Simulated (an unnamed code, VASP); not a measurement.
## CdP3: VASP beside the unnamed code

```xyz
8
Lattice="6.9243 0.0000 0.0000 -3.4622 5.9967 0.0000 0.0000 0.0000 5.1157" Properties=species:S:1:pos:R:3 pbc="T T T"
Cd    0.0000    3.9978    1.2789
Cd    3.4622    1.9989    3.8367
P     6.0886    0.9691    1.2789
P     2.2050    5.7574    3.8367
P     3.0408    4.7883    1.2789
P    -2.6264    5.0275    3.8367
P     1.2572    0.2392    1.2789
P     0.4214    1.2084    3.8367
```

Alike in both runs: functional PBE; k mesh 6 × 6 × 8; occupations gaussian, width 0.1 eV; no spin polarisation.

The unnamed code relaxed the structure, and its values are those at the end. VASP's run is a single point on that final structure, the one shown.

```csv
,VASP,unnamed code
version,VASP 6.6.1,unnamed code
potentials or method,"VASP PAW PBE potentials, release 64 (Cd, P)","scalar-relativistic, plane waves, PAW"
plane-wave cutoff (eV),520,420
valence electrons in the cell,54,70
```

The unnamed code gave:

* gap on the k mesh at the Fermi level (eV): none
* pressure (GPa): 0.0
* rms of the force components (eV/Å): 0.000

Q: Estimate VASP's values.

A: gap on the k mesh at the Fermi level (eV): none; pressure (GPa): -0.2; rms of the force components (eV/Å): 0.048.

A gap of «none» marks a metal or a gap that the smearing closes. With one functional, cell and mesh, what is left measures potentials, basis and numerics. VASP's potentials hold 54 valence electrons a cell and the unnamed code's 70, so a difference there can come from the potentials and not from the codes.

Run times:

- unnamed code: 6.0 min of wall time on 1 thread of an Arm Neoverse V1, started by `dft run input.yaml --threads 1 --pin off --max-ram 2560MiB --backend cpu --events-out ev --progress --plain --runs-dir out`.

Each run was timed once on a host shared with other jobs, which can slow it. The unnamed code's time covers its whole relaxation, of 15 steps. The unnamed code was a development build.
